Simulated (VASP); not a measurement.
# Nd (P6_3/mmc) in VASP: single point with PBE

Aim: the single point of Nd with PBE.

Program: VASP 6.6.1. These are calculated values, not measurements. Logs are shortened: lines on timing, memory, paths and dates and some standing lists are left out, and cuts for length are marked.

## (1) The cell of the first run

Symmetry: P6_3/mmc, No. 194, hexagonal system. The conventional cell has a = 3.676 Å, b = 3.676 Å, c = 11.792 Å, α = 90.00°, β = 90.00°, γ = 120.00°. Within 4.8 Å of Nd (site symmetry -3m) lie 12 Nd at 3.63 to 3.68 Å. Within 4.8 Å of Nd (site symmetry -6m2) lie 12 Nd at 3.63 to 3.68 Å.

## (2) Single point, PBE, collinear spin, ferromagnetic start

INCAR reads:

```
SYSTEM = Nd
  ALGO = All
  EDIFF = 1E-6
  ENCUT = 690
  GGA = PE
  GGA_COMPAT = .FALSE.
  ISEARCH = 1
  ISIF = 2
  ISMEAR = 0
  ISPIN = 2
  KPAR = 4
  LASPH = .TRUE.
  LCHARG = .FALSE.
  LMAXMIX = 6
  LORBIT = 11
  LREAL = .FALSE.
  LWAVE = .FALSE.
  MAGMOM = 3 3 3 3
  NBANDS = 40
  NELM = 300
  PREC = Accurate
  SIGMA = 0.05
```

KPOINTS reads:

```
k-points
0
G
  6 6 2
  0 0 0
```

POSCAR reads:

```
Nd
1.0
    3.6757502486      0.0000000000      0.0000000000
   -1.8378751243      3.1832930933      0.0000000000
    0.0000000000      0.0000000000     11.7915215960
Nd
4
Direct
    0.0000000000      0.0000000000      0.0000000000
    0.0000000000      0.0000000000      0.5000000000
    0.3333333333      0.6666666667      0.2500000000
    0.6666666667      0.3333333333      0.7500000000
```

Potentials or basis: VASP PAW PBE potentials, release 64 (Nd).

Started as:

```bash
> cat potpaw_PBE.64/Nd/POTCAR > POTCAR
> mpirun -np 4 vasp_std > vasp.out
```

OUTCAR:

```text
SYSTEM = Nd
   EDIFF = 1E-6
   ENCUT = 690
   GGA = PE
   ISIF = 2
   ISMEAR = 0
   ISPIN = 2
   LASPH = .TRUE.
   LORBIT = 11
   LREAL = .FALSE.
   NELM = 300
   PREC = Accurate

 ion  position               nearest neighbor table
   1  0.000  0.000  0.000-
   2  0.000  0.000  0.500-
   3  0.333  0.667  0.250-
   4  0.667  0.333  0.750-

  LATTYP: Found a hexagonal cell.
 ALAT       =     3.6757502486
 C/A-ratio  =     3.2079224100

  Lattice vectors:

 A1 = (   3.6757502486,   0.0000000000,   0.0000000000)
 A2 = (  -1.8378751243,   3.1832930933,   0.0000000000)
 A3 = (   0.0000000000,   0.0000000000,  11.7915215960)

Analysis of symmetry for initial positions (statically):
=====================================================================
 Subroutine PRICEL returns:
 Original cell was already a primitive cell.

 Routine SETGRP: Setting up the symmetry group for a
 hexagonal supercell.

 Subroutine GETGRP returns: Found 24 space group operations
 (whereof 12 operations were pure point group operations)
 out of a pool of 24 trial point group operations.

The static configuration has the point symmetry D_3d.
 The point group associated with its full space group is D_6h.

Analysis of symmetry for dynamics (positions and initial velocities):
=====================================================================
 Subroutine PRICEL returns:
 Original cell was already a primitive cell.

 Routine SETGRP: Setting up the symmetry group for a
 hexagonal supercell.

 Subroutine GETGRP returns: Found 24 space group operations
 (whereof 12 operations were pure point group operations)
 out of a pool of 24 trial point group operations.

The dynamic configuration has the point symmetry D_3d.
 The point group associated with its full space group is D_6h.

Analysis of structural, dynamic, and magnetic symmetry:
=====================================================================
 Subroutine PRICEL returns:
 Original cell was already a primitive cell.

 Routine SETGRP: Setting up the symmetry group for a
 hexagonal supercell.

 Subroutine GETGRP returns: Found 24 space group operations
 (whereof 12 operations were pure point group operations)
 out of a pool of 24 trial point group operations.

The overall configuration has the point symmetry D_3d.
 The point group associated with its full space group is D_6h.

 Subroutine INISYM returns: Found 24 space group operations
 (whereof 12 operations are pure point group operations),
 and found     1 'primitive' translations

----------------------------------------------------------------------------------------

                                     Primitive cell

  volume of cell :     137.9725

  direct lattice vectors                    reciprocal lattice vectors
     3.675750249  0.000000000  0.000000000     0.272053304  0.157070048  0.000000000
    -1.837875124  3.183293093  0.000000000     0.000000000  0.314140097  0.000000000
     0.000000000  0.000000000 11.791521596     0.000000000  0.000000000  0.084806697

  length of vectors
     3.675750249  3.675750249 11.791521596     0.314140097  0.314140097  0.084806697

  position of ions in fractional coordinates (direct lattice)
     0.000000000  0.000000000  0.000000000
     0.000000000  0.000000000  0.500000000
     0.333333333  0.666666667  0.250000000
     0.666666667  0.333333333  0.750000000

  ion indices of the primitive-cell ions
   primitive index   ion index
                 1           1
                 2           2
                 3           3
                 4           4

----------------------------------------------------------------------------------------

 KPOINTS: k-points

Automatic generation of k-mesh.
 Grid dimensions read from file:
 generate k-points for:    6    6    2

 Generating k-lattice:

  Cartesian coordinates                     Fractional coordinates (reciprocal lattice)
     0.045342217  0.026178341  0.000000000     0.166666667  0.000000000  0.000000000
     0.000000000  0.052356683  0.000000000     0.000000000  0.166666667  0.000000000
     0.000000000  0.000000000  0.042403349     0.000000000  0.000000000  0.500000000

  Length of vectors
     0.052356683  0.052356683  0.042403349

  Shift w.r.t. Gamma in fractional coordinates (k-lattice)
     0.000000000  0.000000000  0.000000000

 Subroutine IBZKPT returns following result:
 ===========================================

 Found     14 irreducible k-points:

 Following reciprocal coordinates:
            Coordinates               Weight
  0.000000  0.000000  0.000000      1.000000
  0.166667 -0.000000  0.000000      6.000000
  0.333333  0.000000  0.000000      6.000000
  0.500000  0.000000  0.000000      3.000000
  0.166667  0.166667  0.000000      6.000000
  0.333333  0.166667  0.000000     12.000000
  0.333333  0.333333  0.000000      2.000000
  0.000000  0.000000  0.500000      1.000000
  0.166667 -0.000000  0.500000      6.000000
  0.333333  0.000000  0.500000      6.000000
  0.500000  0.000000  0.500000      3.000000
  0.166667  0.166667  0.500000      6.000000
  0.333333  0.166667  0.500000     12.000000
  0.333333  0.333333  0.500000      2.000000
   k-points           NKPTS =     14   k-points in BZ     NKDIM =     14   number of bands    NBANDS=     40
   number of dos      NEDOS =    301   number of ions     NIONS =      4
   total plane-waves  NPLWV = 110592
   dimension x,y,z NGX =    32 NGY =   32 NGZ =  108
   dimension x,y,z NGXF=    64 NGYF=   64 NGZF=  216
   ions per type =               4
   NGX,Y,Z   is equivalent  to a cutoff of  14.47, 14.47, 15.23 a.u.
   NGXF,Y,Z  is equivalent  to a cutoff of  28.95, 28.95, 30.45 a.u.
 SYSTEM =  Nd
   PREC   = accura    normal or accurate (medium, high low for compatibility)
   ISTART =      0    job   : 0-new  1-cont  2-samecut
   ICHARG =      2    charge: 1-file 2-atom 10-const
   ISPIN  =      2    spin polarized calculation?
   LNONCOLLINEAR =      F non collinear calculations
   LSORBIT =      F    spin-orbit coupling
   LASPH  =      T    aspherical Exc in radial PAW
   ENCUT  =  690.0 eV  50.71 Ry    7.12 a.u.   7.87  7.87 25.26*2*pi/ulx,y,z
   NELM   =    300;   NELMIN=  2; NELMDL= -5     # of ELM steps
   EDIFF  = 0.1E-05   stopping-criterion for ELM
   LREAL  =      F    real-space projection
   EDIFFG = 0.1E-04   stopping-criterion for IOM
   NSW    =      0    number of steps for IOM
   IBRION =     -1    ionic relax: 0-MD 1-quasi-New 2-CG
   NFREE  =      0    steps in history (QN), initial steepest desc. (CG)
   ISIF   =      2    stress and relaxation
   ISYM   =      2    0-nonsym 1-usesym 2-fastsym
   POTIM  = 0.5000    time-step for ionic-motion
   TEBEG  =    0.0;   TEEND  =   0.0 temperature during run
   PSTRESS=    0.0 pullay stress
   NELECT =      56.0000    total number of electrons
   NUPDOWN=      -1.0000    fix difference up-down
   EMIN   =  10.00;   EMAX   =-10.00  energy-range for DOS
   EFERMI =   0.00;   METHOD = LEGACY
   ISMEAR =     0;   SIGMA  =   0.05  broadening in eV -4-tet -1-fermi 0-gaus
   EFERMI_NEDOS =   21; number of points for ismear=-14 and -15
   IALGO  =     58    algorithm
   IMIX   =      4    mixing-type and parameters
     AMIX     =   0.40;   BMIX     =  1.00
     AMIX_MAG =   1.60;   BMIX_MAG =  1.00
  volume/ion in A,a.u.               =      34.49       232.77
  Fermi-wavevector in a.u.,A,eV,Ry     =   1.212104  2.290545 19.989639  1.469197
  Thomas-Fermi vector in A             =   2.347599
   LORBIT       =     11    0 simple, 1 ext, 2 COOP (PROOUT), +10 PAW based schemes
   GGA     = PE    functional components
   LHFCALC =     F    Hartree Fock is set to
   AEXX    =    0.0000 exact exchange contribution
   IVDW    =     0    specifies the selected vdW correction
   LEPSILON=     F    determine dielectric tensor
   LRPA    =     F    only Hartree local field effects (RPA)
 spin polarized calculation
 Gauss-broadening in eV      SIGMA  =   0.05
  energy-cutoff  :      690.00
  volume of cell :      137.97
 maximum number of plane-waves:      5698
 NGX is ok and might be reduce to    32

 number of electron      56.0000001 magnetization       8.9881000

 number of electron      56.0000006 magnetization      16.7735229

 Free energy of the ion-electron system (eV)
  ---------------------------------------------------
  ext. energy  EPLUGINS =         0.00000000
  ---------------------------------------------------
  free energy    TOTEN  =       -25.98545234 eV

  energy without entropy =      -25.97362663  energy(sigma->0) =      -25.97953949

 E-fermi :   4.6265     XC(G=0):  -9.8410

 val. band max:        4.6056017716   @ k =   0.1667  -0.0000   0.0000
 cond. band min:       4.6269948097   @ k =   0.1667   0.1667   0.0000
 fundamental gap:      0.0213930381
 Fermi energy:         4.6265350958

 spin component 1

 k-point     1 :       0.0000    0.0000    0.0000
  band No.  band energies     occupation
      1     -32.7360      1.00000
      2     -32.6636      1.00000
      3     -32.6623      1.00000
      4     -32.5883      1.00000
      5     -14.5613      1.00000
      6     -14.0121      1.00000
[... 591 lines left out ...]
     39       4.8995      0.00000
     40       4.9074      0.00000
 Fermi energy:         4.6265350958

 spin component 2

 k-point     1 :       0.0000    0.0000    0.0000
  band No.  band energies     occupation
      1     -31.0797      1.00000
      2     -31.0040      1.00000
      3     -30.9968      1.00000
      4     -30.9194      1.00000
      5     -13.2683      1.00000
      6     -12.6964      1.00000
[... 591 lines left out ...]
     39       6.9564      0.00000
     40       7.0199      0.00000

------------------------ aborting loop because EDIFF is reached ----------------------------------------

  FORCE on cell =-STRESS in cart. coord.  units (eV):
  Direction    XX          YY          ZZ          XY          YZ          ZX
  --------------------------------------------------------------------------------------
  -------------------------------------------------------------------------------------
  Total        0.2147524      0.2147524      0.1498687      0.0000000      0.0000000      0.0000000
  in kB        2.4937683      2.4937683      1.7403196      0.0000000      0.0000000      0.0000000
  external PRESSURE =       2.2426188 kB  Pullay stress =       0.0000000 kB

 VOLUME and BASIS-vectors are now :
 -----------------------------------------------------------------------------
  energy-cutoff  :      690.00
  volume of cell :      137.97
      direct lattice vectors                 reciprocal lattice vectors
     3.675750249  0.000000000  0.000000000     0.272053304  0.157070048  0.000000000
    -1.837875124  3.183293093  0.000000000     0.000000000  0.314140097  0.000000000
     0.000000000  0.000000000 11.791521596     0.000000000  0.000000000  0.084806697

 POSITION                                       TOTAL-FORCE (eV/Angst)
 -----------------------------------------------------------------------------------
      0.00000      0.00000      0.00000         0.000000      0.000000      0.000000
      0.00000      0.00000      5.89576         0.000000      0.000000      0.000000
     -0.00000      2.12220      2.94788        -0.000000      0.000000      0.000000
      1.83788      1.06110      8.84364         0.000000     -0.000000     -0.000000
 -----------------------------------------------------------------------------------
    total drift:                                0.000000      0.000000      0.000000

  FREE ENERGIE OF THE ION-ELECTRON SYSTEM (eV)
  ---------------------------------------------------
  free  energy   TOTEN  =       -25.9854523413 eV

  energy  without entropy=      -25.9736257786  energy(sigma->0) =      -25.97953906

 total charge

# of ion       s       p       d       f       tot
--------------------------------------------------
    1        2.027   5.355   0.560   3.269  11.211
    2        2.027   5.355   0.560   3.269  11.211
    3        2.028   5.364   0.546   3.277  11.214
    4        2.028   5.364   0.546   3.277  11.214
--------------------------------------------------
tot          8.110  21.438   2.212  13.091  44.852

 magnetization (x)

# of ion       s       p       d       f       tot
--------------------------------------------------
    1       -0.002  -0.088   0.247   3.246   3.403
    2       -0.002  -0.088   0.247   3.246   3.403
    3       -0.005  -0.082   0.221   3.256   3.391
    4       -0.005  -0.082   0.221   3.256   3.391
--------------------------------------------------
tot         -0.015  -0.340   0.937  13.006  13.588
```

Run time: 21 min. Hardware: 4 MPI ranks of Intel Xeon Platinum 8375C at 2.90GHz (Ice Lake), shared host; peak memory 0.67 GiB.

What came out:

| Property | Result |
| --- | --- |
| Free energy | -25.9855 eV |
| Pressure | 0.2 GPa |
| Net moment | 16.77 μB per cell |
| Site moments | Nd +3.40, +3.39 (each value once) μB |
| Valence electrons inside the program's atomic spheres | Nd 11.21 |

Stress tensor (GPa, compression positive):
```
0.25 0.00 0.00
0.00 0.25 0.00
0.00 0.00 0.17
```

Levels at points of the mesh, in eV from the Fermi level:
Spin up:
```csv
k point,band 33,band 34,band 35,band 36,band 37,band 38,band 39,band 40
"(0.00, 0.00, 0.00)",-0.10,0.05,0.09,0.10,0.14,0.15,0.16,0.17
"(0.50, 0.00, 0.00)",-0.38,-0.21,-0.19,-0.19,0.07,0.09,0.34,0.37
"(0.00, 0.00, 0.50)",0.01,0.01,0.13,0.13,0.16,0.16,0.18,0.20
"(0.50, 0.00, 0.50)",-0.30,-0.30,-0.06,-0.06,0.19,0.19,0.38,0.38
```
Spin down:
| k point | band 18 | band 19 | band 20 | band 21 | band 22 | band 23 |
| --- | --- | --- | --- | --- | --- | --- |
| (0.00, 0.00, 0.00) | -1.65 | -1.60 | -1.03 | 1.23 | 1.36 | 1.63 |
| (0.50, 0.00, 0.00) | -1.17 | -0.67 | -0.37 | 0.32 | 0.45 | 0.46 |
| (0.00, 0.00, 0.50) | -2.66 | -1.06 | -1.06 | 1.49 | 1.49 | 1.56 |
| (0.50, 0.00, 0.50) | -0.99 | -0.73 | -0.73 | -0.10 | -0.10 | 1.44 |

Caveat: the magnetic or orbital state may not be the lowest; spin-orbit coupling is left out, which moves the levels of the heavy elements; semilocal functionals describe open f shells poorly, which spoils levels, moments and volumes.
